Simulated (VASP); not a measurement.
# K (Im-3m) in VASP: further runs

K is run at these levels: PBEsol; tasks: single point, relaxation of cell and atoms.

Program: VASP 6.6.1. These are calculated values, not measurements. Logs are shortened: lines on timing, memory, paths and dates and some standing lists are left out, and cuts for length are marked.

## Step 1: The cell of the first run

The structure is cubic, space group Im-3m (No. 229). The conventional cell has a = 4.874 Å, b = 4.874 Å, c = 4.874 Å, α = 90.00°, β = 90.00°, γ = 90.00°. Within 5.5 Å of K (site symmetry m-3m) lie 14 K at 4.22 to 4.87 Å.

## Step 2: Single point, PBEsol

INCAR reads:

```
SYSTEM = K
PREC     = Accurate       ! precision mode
ENCUT    = 500            ! plane-wave cutoff, eV
EDIFF    = 1E-6           ! SCF threshold, eV
ISMEAR   = -1             ! smearing method
SIGMA    = 0.08           ! smearing width, eV
LREAL    = .False.        ! projectors in reciprocal space
LASPH    = .True.         ! aspherical terms in the spheres
NELM     = 120            ! most SCF steps
ALGO     = Normal         ! electronic algorithm
ISIF     = 2              ! what is computed and relaxed
LWAVE    = .False.        ! write WAVECAR
LCHARG   = .False.        ! write CHGCAR
GGA      = PS             ! functional
NBANDS   = 10             ! bands
GGA_COMPAT= .False.
```

KPOINTS reads:

```
regular mesh
0
Gamma
  11 11 11
  0 0 0
```

POSCAR reads:

```
K
1.0
   -2.4369884877      2.4369884877      2.4369884877
    2.4369884877     -2.4369884877      2.4369884877
    2.4369884877      2.4369884877     -2.4369884877
K
1
Direct
    0.0000000000      0.0000000000      0.0000000000
```

Potentials or basis: VASP PAW PBE potentials, release 64 (K_sv).

Launch:

```sh
$ cat potpaw_PBE.64/K_sv/POTCAR > POTCAR
$ mpirun -np 1 vasp_std > vasp.out
```

OUTCAR:

```text
SYSTEM = K
   PREC = Accurate
   ENCUT = 500
   EDIFF = 1E-6
   ISMEAR = -1
   LREAL = .False.
   LASPH = .True.
   NELM = 120
   ISIF = 2
   GGA = PS

 ion  position               nearest neighbor table
   1  0.000  0.000  0.000-

  LATTYP: Found a body centered cubic cell.
 ALAT       =     4.8739769754

  Lattice vectors:

 A1 = (  -2.4369884877,   2.4369884877,   2.4369884877)
 A2 = (   2.4369884877,  -2.4369884877,   2.4369884877)
 A3 = (   2.4369884877,   2.4369884877,  -2.4369884877)

Analysis of symmetry for initial positions (statically):
=====================================================================
 Subroutine PRICEL returns:
 Original cell was already a primitive cell.

 Routine SETGRP: Setting up the symmetry group for a
 body centered cubic supercell.

 Subroutine GETGRP returns: Found 48 space group operations
 (whereof 48 operations were pure point group operations)
 out of a pool of 48 trial point group operations.

The static configuration has the point symmetry O_h .

Analysis of symmetry for dynamics (positions and initial velocities):
=====================================================================
 Subroutine PRICEL returns:
 Original cell was already a primitive cell.

 Routine SETGRP: Setting up the symmetry group for a
 body centered cubic supercell.

 Subroutine GETGRP returns: Found 48 space group operations
 (whereof 48 operations were pure point group operations)
 out of a pool of 48 trial point group operations.

The dynamic configuration has the point symmetry O_h .

 Subroutine INISYM returns: Found 48 space group operations
 (whereof 48 operations are pure point group operations),
 and found     1 'primitive' translations

----------------------------------------------------------------------------------------

                                     Primitive cell

  volume of cell :      57.8922

  direct lattice vectors                    reciprocal lattice vectors
    -2.436988488  2.436988488  2.436988488     0.000000000  0.205171261  0.205171261
     2.436988488 -2.436988488  2.436988488     0.205171261  0.000000000  0.205171261
     2.436988488  2.436988488 -2.436988488     0.205171261  0.205171261  0.000000000

  length of vectors
     4.220987878  4.220987878  4.220987878     0.290155979  0.290155979  0.290155979

  position of ions in fractional coordinates (direct lattice)
     0.000000000  0.000000000  0.000000000

  ion indices of the primitive-cell ions
   primitive index   ion index
                 1           1

----------------------------------------------------------------------------------------

 KPOINTS: regular mesh

Automatic generation of k-mesh.
 Grid dimensions read from file:
 generate k-points for:   11   11   11

 Generating k-lattice:

  Cartesian coordinates                     Fractional coordinates (reciprocal lattice)
     0.000000000  0.018651933  0.018651933     0.090909091  0.000000000  0.000000000
     0.018651933  0.000000000  0.018651933     0.000000000  0.090909091  0.000000000
     0.018651933  0.018651933  0.000000000     0.000000000  0.000000000  0.090909091

  Length of vectors
     0.026377816  0.026377816  0.026377816

  Shift w.r.t. Gamma in fractional coordinates (k-lattice)
     0.000000000  0.000000000  0.000000000

 Subroutine IBZKPT returns following result:
 ===========================================

 Found     56 irreducible k-points:

 Following reciprocal coordinates:
            Coordinates               Weight
  0.000000  0.000000  0.000000      1.000000
  0.090909  0.000000  0.000000     12.000000
  0.181818  0.000000  0.000000     12.000000
  0.272727  0.000000  0.000000     12.000000
  0.363636  0.000000  0.000000     12.000000
  0.454545  0.000000  0.000000     12.000000
[... 16 lines left out ...]
  0.272727  0.181818  0.090909     48.000000
  0.363636  0.181818  0.090909     24.000000
 [... further k-points ...]
   k-points           NKPTS =     56   k-points in BZ     NKDIM =     56   number of bands    NBANDS=     10
   number of dos      NEDOS =    301   number of ions     NIONS =      1
   total plane-waves  NPLWV =  32768
   dimension x,y,z NGX =    32 NGY =   32 NGZ =   32
   dimension x,y,z NGXF=    64 NGYF=   64 NGZF=   64
   ions per type =               1
   NGX,Y,Z   is equivalent  to a cutoff of  12.60, 12.60, 12.60 a.u.
   NGXF,Y,Z  is equivalent  to a cutoff of  25.21, 25.21, 25.21 a.u.
 SYSTEM =  K
   PREC   = accura    normal or accurate (medium, high low for compatibility)
   ISTART =      0    job   : 0-new  1-cont  2-samecut
   ICHARG =      2    charge: 1-file 2-atom 10-const
   ISPIN  =      1    spin polarized calculation?
   LNONCOLLINEAR =      F non collinear calculations
   LSORBIT =      F    spin-orbit coupling
   LASPH  =      T    aspherical Exc in radial PAW
   ENCUT  =  500.0 eV  36.75 Ry    6.06 a.u.   7.70  7.70  7.70*2*pi/ulx,y,z
   NELM   =    120;   NELMIN=  2; NELMDL= -5     # of ELM steps
   EDIFF  = 0.1E-05   stopping-criterion for ELM
   LREAL  =      F    real-space projection
   EDIFFG = 0.1E-04   stopping-criterion for IOM
   NSW    =      0    number of steps for IOM
   IBRION =     -1    ionic relax: 0-MD 1-quasi-New 2-CG
   NFREE  =      0    steps in history (QN), initial steepest desc. (CG)
   ISIF   =      2    stress and relaxation
   ISYM   =      2    0-nonsym 1-usesym 2-fastsym
   POTIM  = 0.5000    time-step for ionic-motion
   TEBEG  =    0.0;   TEEND  =   0.0 temperature during run
   PSTRESS=    0.0 pullay stress
   NELECT =       9.0000    total number of electrons
   NUPDOWN=      -1.0000    fix difference up-down
   EMIN   =  10.00;   EMAX   =-10.00  energy-range for DOS
   EFERMI =   0.00;   METHOD = LEGACY
   ISMEAR =    -1;   SIGMA  =   0.08  broadening in eV -4-tet -1-fermi 0-gaus
   EFERMI_NEDOS =   21; number of points for ismear=-14 and -15
   IALGO  =     38    algorithm
   IMIX   =      4    mixing-type and parameters
     AMIX     =   0.40;   BMIX     =  1.00
     AMIX_MAG =   1.60;   BMIX_MAG =  1.00
  volume/ion in A,a.u.               =      57.89       390.68
  Fermi-wavevector in a.u.,A,eV,Ry     =   0.880269  1.663468 10.542800  0.774874
  Thomas-Fermi vector in A             =   2.000606
   LORBIT       =      0    0 simple, 1 ext, 2 COOP (PROOUT), +10 PAW based schemes
   GGA     = PS    functional components
   LHFCALC =     F    Hartree Fock is set to
   AEXX    =    0.0000 exact exchange contribution
   IVDW    =     0    specifies the selected vdW correction
   LEPSILON=     F    determine dielectric tensor
   LRPA    =     F    only Hartree local field effects (RPA)
 non-spin polarized calculation
  energy-cutoff  :      500.00
  volume of cell :       57.89
 maximum number of plane-waves:      1490
   NGX = 15   NGY = 15   NGZ = 15

 number of electron       9.0000000 magnetization

 Free energy of the ion-electron system (eV)
  ---------------------------------------------------
  ext. energy  EPLUGINS =         0.00000000
  ---------------------------------------------------
  free energy    TOTEN  =        -1.10367511 eV

  energy without entropy =       -1.08997729  energy(sigma->0) =       -1.09682620

 E-fermi :   0.4358     XC(G=0):  -6.3310

 val. band max:        0.4012293658   @ k =  -0.3636   0.4545   0.0909
 cond. band min:       0.5220938996   @ k =   0.1818   0.1818   0.1818
 fundamental gap:      0.1208645339
 Fermi energy:         0.4357975694

 k-point     1 :       0.0000    0.0000    0.0000
  band No.  band energies     occupation
      1     -31.4612      2.00000
      2     -14.9423      2.00000
      3     -14.9423      2.00000
      4     -14.9423      2.00000
      5      -2.1036      2.00000
      6       4.9178      0.00000
      7       4.9178      0.00000
      8       4.9178      0.00000
      9       6.0080      0.00000
     10       6.0080      0.00000

 k-point     2 :       0.0909    0.0000    0.0000
  band No.  band energies     occupation
      1     -31.4602      2.00000
      2     -14.9551      2.00000
      3     -14.9463      2.00000
      4     -14.9423      2.00000
      5      -1.9777      2.00000
      6       4.7551      0.00000
      7       4.7662      0.00000
      8       5.0278      0.00000
      9       5.8063      0.00000
     10       5.9826      0.00000

 k-point     3 :       0.1818    0.0000    0.0000
  band No.  band energies     occupation
      1     -31.4574      2.00000
      2     -14.9892      2.00000
      3     -14.9570      2.00000
      4     -14.9425      2.00000
      5      -1.6098      2.00000
      6       4.1289      0.00000
      7       4.4234      0.00000
      8       5.3534      0.00000
      9       5.7309      0.00000
     10       5.9562      0.00000

 k-point     4 :       0.2727    0.0000    0.0000
  band No.  band energies     occupation
      1     -31.4538      2.00000
      2     -15.0330      2.00000
      3     -14.9711      2.00000
      4     -14.9426      2.00000
      5      -1.0295      2.00000
      6       3.2760      0.00000
      7       4.0625      0.00000
      8       5.8491      0.00000
      9       5.8817      0.00000
     10       6.0144      0.00000

 k-point     5 :       0.3636    0.0000    0.0000
  band No.  band energies     occupation
      1     -31.4505      2.00000
      2     -15.0726      2.00000
      3     -14.9839      2.00000
      4     -14.9428      2.00000
      5      -0.2855      1.99976
      6       2.4005      0.00000
      7       3.7855      0.00000
      8       5.8970      0.00000
      9       6.2094      0.00000
     10       6.5901      0.00000

 k-point     6 :       0.4545    0.0000    0.0000
  band No.  band energies     occupation
      1     -31.4486      2.00000
      2     -15.0958      2.00000
      3     -14.9915      2.00000
      4     -14.9429      2.00000
      5       0.5387      0.43283
      6       1.5421      0.00000
      7       3.6383      0.00000
      8       5.8141      0.00000
      9       6.5227      0.00000
     10       7.3416      0.00000
[... 183 lines left out ...]
 k-point    21 :      -0.0909    0.0909    0.0909
  band No.  band energies     occupation
      1     -31.4592      2.00000
      2     -14.9593      2.00000
      3     -14.9504      2.00000
      4     -14.9504      2.00000
      5      -1.8532      2.00000
      6       4.7057      0.00000
      7       4.7057      0.00000
      8       5.0620      0.00000
      9       5.3132      0.00000
     10       6.2092      0.00000

 k-point    22 :       0.1818    0.1818    0.0909
  band No.  band energies     occupation
      1     -31.4503      2.00000
      2     -15.0626      2.00000
      3     -14.9807      2.00000
      4     -14.9620      2.00000
      5      -0.1640      1.99889
      6       2.7934      0.00000
      7       3.0946      0.00000
      8       6.0160      0.00000
      9       6.1816      0.00000
     10       6.4769      0.00000

 k-point    23 :       0.2727    0.1818    0.0909
  band No.  band energies     occupation
      1     -31.4484      2.00000
      2     -15.0698      2.00000
      3     -15.0012      2.00000
      4     -14.9657      2.00000
      5       0.6058      0.21336
      6       2.1781      0.00000
      7       2.8383      0.00000
      8       5.6382      0.00000
      9       6.3670      0.00000
     10       6.6450      0.00000

 k-point    24 :       0.3636    0.1818    0.0909
  band No.  band energies     occupation
      1     -31.4477      2.00000
      2     -15.0700      2.00000
      3     -15.0117      2.00000
      4     -14.9666      2.00000
      5       1.3753      0.00002
      6       1.4688      0.00000
      7       2.7621      0.00000
      8       5.4204      0.00000
      9       6.5233      0.00000
     10       6.6355      0.00000

 [... further k-points ...]

------------------------ aborting loop because EDIFF is reached ----------------------------------------

  FORCE on cell =-STRESS in cart. coord.  units (eV):
  Direction    XX          YY          ZZ          XY          YZ          ZX
  --------------------------------------------------------------------------------------
  -------------------------------------------------------------------------------------
  Total        0.3918187      0.3918187      0.3918187      0.0000000      0.0000000     -0.0000000
  in kB       10.8436453     10.8436453     10.8436453      0.0000000      0.0000000     -0.0000000
  external PRESSURE =      10.8436453 kB  Pullay stress =       0.0000000 kB

 VOLUME and BASIS-vectors are now :
 -----------------------------------------------------------------------------
  energy-cutoff  :      500.00
  volume of cell :       57.89
      direct lattice vectors                 reciprocal lattice vectors
    -2.436988488  2.436988488  2.436988488     0.000000000  0.205171261  0.205171261
     2.436988488 -2.436988488  2.436988488     0.205171261  0.000000000  0.205171261
     2.436988488  2.436988488 -2.436988488     0.205171261  0.205171261  0.000000000

 POSITION                                       TOTAL-FORCE (eV/Angst)
 -----------------------------------------------------------------------------------
      0.00000      0.00000      0.00000         0.000000     -0.000000      0.000000
 -----------------------------------------------------------------------------------
    total drift:                                0.000000      0.000000     -0.000000

  FREE ENERGIE OF THE ION-ELECTRON SYSTEM (eV)
  ---------------------------------------------------
  free  energy   TOTEN  =        -1.1036751135 eV

  energy  without entropy=       -1.0899772850  energy(sigma->0) =       -1.09682620
```

Wall time 26 s (1 thread of Intel Xeon 8481C, shared host); peak memory 0.18 GiB.

Results:

* Free energy: -1.1037 eV
* Pressure: 1.1 GPa
* Band gap on the k mesh: zero (an odd number of electrons rules out a gap without spin polarisation)

Levels at points of the mesh, in eV from the Fermi level:
| k point | band 1 | band 2 | band 3 | band 4 | band 5 | band 6 | band 7 | band 8 | band 9 |
| --- | --- | --- | --- | --- | --- | --- | --- | --- | --- |
| (0.00, 0.00, 0.00) | -31.90 | -15.38 | -15.38 | -15.38 | -2.54 | 4.48 | 4.48 | 4.48 | 5.57 |

Caveat: the PAW data sets were made with another functional, which shifts forces and pressure a little.

(Part 1 of 2 ends here.)

The gap in the log of VASP goes by the Fermi energy; the results here count the filled bands.